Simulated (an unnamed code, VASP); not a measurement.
**One calculation of Ti3Al, two programs**

POSCAR

```
Ti3Al
1.0
    5.6871295772      0.0000000000      0.0000000000
   -2.8435647886      4.9251986885      0.0000000000
    0.0000000000      0.0000000000      4.6071798847
Ti Al
6 2
Direct
    0.8303365645      0.6606731289      0.2500000000
    0.1696634355      0.8303365645      0.7500000000
    0.3393268711      0.1696634355      0.2500000000
    0.1696634355      0.3393268711      0.7500000000
    0.8303365645      0.1696634355      0.2500000000
    0.6606731289      0.8303365645      0.7500000000
    0.3333333333      0.6666666667      0.2500000000
    0.6666666667      0.3333333333      0.7500000000
```

File INCAR.step1:

```
  PREC = Accurate
  ENCUT = 520
  ISMEAR = 0
  SIGMA = 0.1
  LREAL = F
  LASPH = T
  NELM = 100
  NBANDS = 49
  GGA = PE
  ALGO = Normal
  EDIFF = 1E-4
  LWAVE = T
  LCHARG = F
```

File INCAR.step2:

```
  PREC = Accurate
  ENCUT = 520
  EDIFF = 1E-7
  ISMEAR = 0
  SIGMA = 0.1
  LREAL = F
  LASPH = T
  NELM = 100
  ALGO = Normal
  ISIF = 2
  LWAVE = F
  LCHARG = F
  METAGGA = R2SCAN
  LMIXTAU = T
  NBANDS = 49
  ISTART = 1
```

KPOINTS

```
Automatic mesh
0
Gamma
  9 9 8
```

Input for the unnamed code:

```yaml
crystal:
  lattice:
    - [5.6871295772, 0.0, 0.0]
    - [-2.8435647886, 4.9251986885, 0.0]
    - [0.0, 0.0, 4.6071798847]
  atoms:
    - { symbol: Ti, position: [0.8303365645, 0.6606731289, 0.25] }
    - { symbol: Ti, position: [0.1696634355, 0.8303365645, 0.75] }
    - { symbol: Ti, position: [0.3393268711, 0.1696634355, 0.25] }
    - { symbol: Ti, position: [0.1696634355, 0.3393268711, 0.75] }
    - { symbol: Ti, position: [0.8303365645, 0.1696634355, 0.25] }
    - { symbol: Ti, position: [0.6606731289, 0.8303365645, 0.75] }
    - { symbol: Al, position: [0.3333333333, 0.6666666667, 0.25] }
    - { symbol: Al, position: [0.6666666667, 0.3333333333, 0.75] }
basis:
  ecutwfc: 500
kpoints:
  mp_grid: { grid: [9, 9, 8] }
hamiltonian:
  xc: r2scan
  pseudopotentials: { kind: paw, paw: { folder: soft_1 } }
scf:
  occupations: { method: gaussian, width: 0.1 }
output:
  forces: true
  stress: true
  eigenvalues: true
```

Alike in both runs: task single point; functional r2SCAN; k mesh 9 × 9 × 8; occupations gaussian, width 0.1 eV; no spin polarisation.

|  | VASP | unnamed code |
| --- | --- | --- |
| version | VASP 6.6.1 | unnamed code |
| potentials or method | VASP PAW PBE potentials, release 64 (Ti_sv, Al) | scalar-relativistic, plane waves, PAW |
| plane-wave cutoff (eV) | 520 | 500 |
| valence electrons in the cell | 78 | 78 |

```csv
,VASP,unnamed code,unnamed code less VASP
gap on the k mesh at the Fermi level (eV),none,none,-
pressure (GPa),3.6,3.3,-0.26
"traceless stress, the component that is largest in VASP (GPa)",-0.55,-0.53,+0.024
rms of the force components (eV/Å),0.037,0.037,+0.0006
```

VASP's potentials were made for PBE, not for r2SCAN. Atom by atom the forces differ by 0.001 eV/Å (rms over components). A gap of «none» marks a metal or a gap that the smearing closes.

Time and hardware:

- unnamed code: 7.3 s of wall time on 4 threads of an Intel Xeon 6975P-C (Granite Rapids), started by `dft run input.yaml --threads 4 --pin off --max-ram 10240MiB --backend cpu --events-out ev --progress --plain --runs-dir out`.

Each run was timed once on a host shared with other jobs, which can slow it. A run may also have computed things that aren't shown. The unnamed code was a development build. These times show the scale of the cost.
